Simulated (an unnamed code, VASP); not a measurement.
# CoSi in VASP and in the unnamed code

The input INCAR:

```
SYSTEM = CoSi
PREC = Accurate ; ENCUT = 600
EDIFF = 1E-6 ; ISMEAR = -1
SIGMA = 0.1 ; LREAL = .False.
LASPH = .True. ; NELM = 200
ALGO = Normal ; ISIF = 2
LWAVE = .False. ; LCHARG = .False.
MAGMOM = 0 0 0.4 0 0 0 ; LORBIT = 11
LSORBIT = .True. ; GGA_COMPAT = .False.
LORBMOM = .True. ; LMAXMIX = 4
GGA = PE ; NBANDS = 25
```

The input KPOINTS:

```
Automatic mesh
0
Gamma
  11 11 10
  0 0 0
```

POSCAR

```
CoSi
1.0
    2.6888170659      0.0000000000      0.0000000000
    0.0000000000      2.6888170659      0.0000000000
    0.0000000000      0.0000000000      2.9760273800
Co Si
1 1
Direct
    0.0000000000      0.0000000000      0.0000000000
    0.5000000000      0.5000000000      0.5000000000
```

Input for the unnamed code:

```yaml
crystal:
  lattice:
    - [2.6888170659, 0.0, 0.0]
    - [0.0, 2.6888170659, 0.0]
    - [0.0, 0.0, 2.97602738]
  atoms:
    - { symbol: Co, position: [0.0, 0.0, 0.0], spin: 0.4, spin_axis: [0.0, 0.0, 1.0] }
    - { symbol: Si, position: [0.5, 0.5, 0.5] }
magnetization:
  noncollinear: true
  spin_orbit: true
kpoints:
  mp_grid: { grid: [11, 11, 10] }
scf:
  occupations: { method: fermi_dirac, width: 0.1 }
  convergence: { dr2_threshold: 1.0e-08 }
  max_iter: 60
  lower_state_search: "off"
hamiltonian:
  xc: pbe
  pseudopotentials: { kind: all_electron, lapw: { basis_error: 2.5e-05 } }
output:
  eigenvalues: false
  hubbard: { sites: [{ species: Co, l: d }] }
checkpoint:
  write: state
  compress: false
  write_every: 100000
  read: start
```

Change from the starting cell: stretched by +7 % along [0.0, 0.0, 1.0] at fixed volume; spin-orbit coupling, moments along 001, LAPW.

Alike in both runs: task single point; functional PBE; k mesh 11 × 11 × 10; occupations fermi-dirac, width 0.1 eV; non-collinear spin, spin-orbit coupling.

```csv
,VASP,unnamed code
version,VASP 6.6.1,unnamed code
potentials or method,"VASP PAW PBE potentials, release 64 (Co, Si), cutoff 600 eV",all-electron LAPW
```

VASP gave:

```
net moment per atom (μB) : 0.20
```

Problem. Which values does the unnamed code return?

Solution. net moment per atom (μB): 0.21.

The unnamed code ran all-electron here, and VASP with PAW potentials.

How long it took:

|  | VASP | unnamed code |
| --- | --- | --- |
| wall time | not given | 144 s |
| run on | 1 core | 3 threads |
| processor | virtual AMD Turin | Arm Neoverse V1 |
| launch command | `mpirun -np 1 vasp_ncl > vasp.out` | `dft run input.yaml --threads 3 --pin off --max-ram 6144MiB --backend cpu --events-out ev --progress --plain --runs-dir out` |

Each time is that of a single run on a shared host, so it is rough. A time includes anything else that the run computed. The unnamed code was a development build. These times show the scale of the cost.
